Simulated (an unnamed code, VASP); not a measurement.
## GaAs: VASP beside the unnamed code

```
CELL_PARAMETERS angstrom
0.00000 2.76050 2.96061
2.76050 0.00000 2.96061
2.76050 2.76050 0.00000
ATOMIC_POSITIONS crystal
Ga 0.00000 0.00000 0.00000
As 0.25000 0.25000 0.25000
```

Change from the starting cell: strained cell.

Alike in both runs: functional PBE; k mesh 10 × 10 × 10; occupations gaussian, width 0.02 eV; no spin polarisation.

The unnamed code relaxed the structure, and its values are those at the end. VASP's run is a single point on that final structure, the one shown.

|  | VASP | unnamed code |
| --- | --- | --- |
| version | VASP 6.6.1 | unnamed code |
| potentials or method | VASP PAW PBE potentials, release 64 (Ga_d, As) | scalar-relativistic, plane waves, PAW |
| plane-wave cutoff (eV) | 500 | 420 |
| valence electrons in the cell | 18 | 28 |

|  | VASP | unnamed code | unnamed code less VASP |
| --- | --- | --- | --- |
| gap on the k mesh at the Fermi level (eV) | 0.34 | 0.34 | -0.004 |
| least direct gap on the mesh (eV) | 0.34 | 0.34 | -0.004 |
| pressure (GPa) | 3.5 | 3.3 | -0.17 |

VASP's potentials hold 18 valence electrons a cell and the unnamed code's 28, so a difference there can come from the potentials and not from the codes. The unnamed code's warnings: stress scf threshold loose.

Cost of the runs:

- unnamed code: 3.6 s of wall time on 4 threads of an AMD EPYC 7R43 (Zen 3), started by `dft run input.yaml --threads 4 --pin off --max-ram 8192MiB --backend cpu --events-out ev --progress --plain --runs-dir out`.

Each run was timed once on a shared host, so it is rough. The unnamed code's time covers its whole relaxation. The unnamed code was a development build.
